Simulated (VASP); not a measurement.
Input of a VASP 6.6.1 run:

The input INCAR:

```
SYSTEM = MgSe
PREC = Accurate ; ENCUT = 600
EDIFF = 1E-6 ; ISMEAR = 0
SIGMA = 0.02 ; LREAL = .FALSE.
LASPH = .TRUE. ; NELM = 120
ALGO = Normal ; ISIF = 2
LWAVE = .FALSE. ; LCHARG = .FALSE.
GGA = PE ; NBANDS = 11
GGA_COMPAT = .FALSE.
```

File KPOINTS:

```
regular mesh
0
G
  8 8 8
  0 0 0
```

Contents of POSCAR:

```
MgSe
1.0
    0.0000000000      2.9973198784      2.9973198784
    2.9973198784      0.0000000000      2.9973198784
    2.9973198784      2.9973198784      0.0000000000
Mg Se
1 1
Direct
    0.0000000000      0.0000000000      0.0000000000
    0.2500000000      0.2500000000      0.2500000000
```

Potentials or basis: VASP PAW PBE potentials, release 64 (Mg, Se).

Run with:

```bash
$ cat potpaw_PBE.64/Mg/POTCAR potpaw_PBE.64/Se/POTCAR > POTCAR
$ mpirun -np 1 vasp_std > vasp.out
```

Q: Predict the band gap on the k mesh.

A: 2.54 eV, direct.

Q: Predict the pressure.

A: 0.0 GPa.

Timing: the PBE single point behind this (2 atoms in its input) needed 46 s on one MPI rank of Intel Xeon 8259CL. The host was shared with other jobs, which can slow a run.
